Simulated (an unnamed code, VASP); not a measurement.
# Co: VASP beside the unnamed code

```
Co
1.0
     2.48858    0.00000    0.00000
    -1.24429    2.15518    0.00000
     0.00000    0.00000    4.06185
Co
2
Direct
  0.33333 0.66667 0.25000
  0.66667 0.33333 0.75000
```

Change from the starting cell: volume scaled by 0.98, ions relaxed.

Alike in both runs: functional PBE; k mesh 21 × 21 × 11; occupations fermi-dirac, width 0.05 eV; collinear spin.

The unnamed code relaxed the structure, and its values are those at the end. VASP's run is a single point on that final structure, the one shown.

|  | VASP | unnamed code |
| --- | --- | --- |
| version | VASP 6.6.1 | unnamed code |
| potentials or method | VASP PAW PBE potentials, release 64 (Co) | plane-wave PAW, scalar-relativistic |
| plane-wave cutoff (eV) | 520 | 420 |
| valence electrons in the cell | 18 | 34 |

```csv
,VASP,unnamed code,unnamed code less VASP
pressure (GPa),-1.4,-0.7,+0.74
net moment per atom (μB),1.60,1.61,+0.013
size of the moment on the site where the two differ most (μB),1.62,1.69,+0.067
```

Site moments also hang on the region over which each program counts them. The functional is the same, so the differences come from potentials, cutoffs and numerics. VASP's potentials hold 18 valence electrons a cell and the unnamed code's 34, so a difference there can come from the potentials and not from the codes. The unnamed code's warnings: stress scf threshold loose.

Time and hardware:

- unnamed code: 19 s of wall time on 1 thread of an Intel Xeon Platinum 8375C (Ice Lake), started by `dft run input.yaml --threads 1 --pin off --max-ram 3072MiB --backend cpu --events-out ev --progress --plain --runs-dir out`.

Each run was timed once on a host shared with other jobs, which can slow it. The unnamed code's time covers its whole relaxation. The unnamed code was a development build. These times show the scale of the cost.
